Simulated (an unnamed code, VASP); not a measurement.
**SnO in VASP and in the unnamed code**

```
Sn O
1.0
     3.81370    0.00000    0.00000
     0.00000    3.81370    0.00000
     0.00000    0.00000    4.88691
Sn O
2 2
Direct
  0.50000 0.00000 0.76463
  0.00000 0.50000 0.23537
  0.00000 0.00000 0.00000
  0.50000 0.50000 0.00000
```

Alike in both runs: task relaxation of cell and atoms; functional PBEsol; dispersion D3(BJ); k mesh 7 × 7 × 6; occupations fermi-dirac, width 0.05 eV; no spin polarisation.

```csv
,VASP,unnamed code
version,VASP 6.6.1,unnamed code
potentials or method,"VASP PAW PBE potentials, release 64 (Sn_d, O)",unnamed-code PAW
plane-wave cutoff (eV),600,420
valence electrons in the cell,40,40
```

|  | VASP | unnamed code | unnamed code less VASP |
| --- | --- | --- | --- |
| relaxed volume (Å³/atom) | 16.16 | 16.20 | +0.048 |
| relaxed length of the cell vector where the two differ most in proportion (Å) | 4.548 | 4.560 | +0.0118 |

VASP's potentials were made for PBE, not for PBEsol.

Noted on the unnamed code's run: the plane-wave basis is chosen anew once the cell has moved, so the energies of steps on either side of that aren't comparable.

How long it took:

|  | VASP | unnamed code |
| --- | --- | --- |
| wall time | not given | 11 s |
| run on | 1 core | 2 threads |
| processor | Intel Xeon 8259CL | Intel Xeon Platinum 8488C (Sapphire Rapids) |
| launch command | `mpirun -np 1 vasp_std > vasp.out` | `dft run input.yaml --threads 2 --pin off --max-ram 5632MiB --backend cpu --events-out ev --progress --plain --runs-dir out` |

Each run was timed once on a host shared with other jobs, which can slow it. The unnamed code's time covers its whole relaxation, of 8 steps. The unnamed code was a development build.
